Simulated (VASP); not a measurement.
A run of VASP 6.6.1 is set up as follows.

POSCAR

```
Te
1.0
    3.8202894300     -2.1482026000      0.0000000000
    3.8202894300      2.1482026000      0.0000000000
   -0.0942908700      0.0000000000      5.9760906500
Te
3
Direct
    0.6905533900      0.6905533900      0.6611905100
    0.3094466100      0.3094466100      0.3388094900
    0.0000000000      0.0000000000      0.0000000000
```

The input INCAR.step1:

```
SYSTEM = Te
ALGO     = Normal         ! electronic algorithm
EDIFF    = 1E-5           ! SCF threshold, eV
ENCUT    = 550            ! plane-wave cutoff, eV
GGA      = PE             ! functional
GGA_COMPAT= .FALSE.      
ISMEAR   = 0              ! smearing method
LASPH    = .TRUE.         ! aspherical terms in the spheres
LCHARG   = .FALSE.        ! write CHGCAR
LREAL    = .FALSE.        ! projectors in reciprocal space
LWAVE    = .TRUE.         ! write WAVECAR
NBANDS   = 16             ! bands
NELM     = 120            ! most SCF steps
PREC     = Accurate       ! precision mode
SIGMA    = 0.1            ! smearing width, eV
```

The input INCAR.step2:

```
SYSTEM = Te
ALGO     = Normal         ! electronic algorithm
EDIFF    = 1E-6           ! SCF threshold, eV
ENCUT    = 550            ! plane-wave cutoff, eV
GGA_COMPAT= .FALSE.      
ISIF     = 2              ! what is computed and relaxed
ISMEAR   = 0              ! smearing method
ISTART   = 1            
LASPH    = .TRUE.         ! aspherical terms in the spheres
LCHARG   = .FALSE.        ! write CHGCAR
LMIXTAU  = .TRUE.       
LREAL    = .FALSE.        ! projectors in reciprocal space
LWAVE    = .FALSE.        ! write WAVECAR
METAGGA  = R2SCAN         ! meta-GGA
NBANDS   = 16             ! bands
NELM     = 120            ! most SCF steps
PREC     = Accurate       ! precision mode
SIGMA    = 0.1            ! smearing width, eV
```

File KPOINTS:

```
k-points
0
G
  6 6 4
  0 0 0
```

Potentials or basis: VASP PAW PBE potentials, release 64 (Te).

The run is started by

```bash
$ cat potpaw_PBE.64/Te/POTCAR > POTCAR
$ cp INCAR.step1 INCAR
$ mpirun -np 1 vasp_std > vasp.out
$ cp INCAR.step2 INCAR
$ mpirun -np 1 vasp_std > vasp.out
```

Q: Estimate the pressure.

A: 0.0 GPa.

Q: Estimate the largest force.

A: 0.038 eV/Å.

Forces on the atoms (eV/Å):
```
Te   0.031  0.000 -0.023
Te  -0.031  0.000  0.023
Te   0.000  0.000  0.000
```

Caveat: the PAW data sets were made with another functional, which shifts forces and pressure a little.

Timing: the r2SCAN single point behind this (3 atoms in its input) took 3.8 min of wall time on one MPI rank of Intel Xeon Platinum 8259CL (Skylake/Cascade Lake). The host was shared, so the time is rough.
